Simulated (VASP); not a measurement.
A run of VASP 6.6.1:

INCAR

```
ALGO = Normal
EDIFF = 1E-6
ENCUT = 520
GGA = PE
GGA_COMPAT = F
ISIF = 2
ISMEAR = -1
LASPH = T
LCHARG = F
LREAL = Auto
LWAVE = F
NBANDS = 90
NELECT = 136.0
NELM = 120
PREC = Accurate
SIGMA = 0.01
```

The input KPOINTS:

```
k-points
0
Gamma
  1 1 1
```

POSCAR

```
Si16C16F
1.0
   -4.3797050000      4.3797050000     -4.3797050000
    4.3797050000      4.3797050000      4.3797050000
    4.3797050000     -4.3797050000     -4.3797050000
Si C F
16 16 1
Direct
   -0.0047964418      0.0022437584      0.7510999028
    0.0007183132      0.2525674674      0.5007618093
   -0.0943318100      0.4975604521      0.2454570570
    0.0007303003      0.7528889503      0.0023213892
    0.2450564593     -0.0019937416      0.4942851174
    0.2605342141      0.2325472834      0.2495678362
    0.2636322538      0.5003738836     -0.0208565417
    0.2458936161      0.7450773511      0.7468339763
    0.4944386665     -0.0063579625      0.2478841611
    0.4854904611      0.2438105991     -0.0076335050
    0.4959491564      0.4992521186      0.7412099673
    0.5202901794      0.7677197437      0.5164027029
    0.7458442977      0.0005988988     -0.0040726487
    0.7463506104      0.2465784796      0.7489261263
    0.7458005733      0.4986734266      0.4989386271
    0.7441659883      0.7513698982      0.2474104991
   -0.0012820498      0.0031394809      0.0010165068
   -0.0002143980      0.2518040599      0.7507826440
   -0.0042253987      0.4990256193      0.5031254388
   -0.0069463583      0.7576030806      0.2488395908
    0.2396401127     -0.0050341290      0.7445542565
    0.2465387509      0.2487184639      0.4956271027
    0.3243044908      0.5028277019      0.2511758212
    0.2466034813      0.7463337143     -0.0022850854
    0.4957390966     -0.0009069104      0.4983835669
    0.5043294012      0.2430288113      0.2477419141
    0.5063482586      0.4990106640     -0.0103814070
    0.4966658713      0.7500065644      0.7481283557
    0.7471096798      0.0005217246      0.2492551439
    0.7217707585      0.2347437784     -0.0163263279
    0.7492218083      0.5004255994      0.7483175237
    0.7524352668      0.7506926836      0.4997233832
    0.0924851103      0.4566065523      0.1807061206
```

Potentials or basis: VASP PAW PBE potentials, release 64 (Si, C, F).

The run is started by

```console
$ cat potpaw_PBE.64/Si/POTCAR potpaw_PBE.64/C/POTCAR potpaw_PBE.64/F/POTCAR > POTCAR
$ mpirun -np 1 vasp_gam > vasp.out
```

Hardware: 1 thread of Intel Xeon 8481C (shared host).

Problem. Estimate the wall time of this run.

Solution. It took 70 s on 1 thread of Intel Xeon 8481C (shared host), peak memory 0.4 GiB. Counts: scf iterations 17, k points 1.
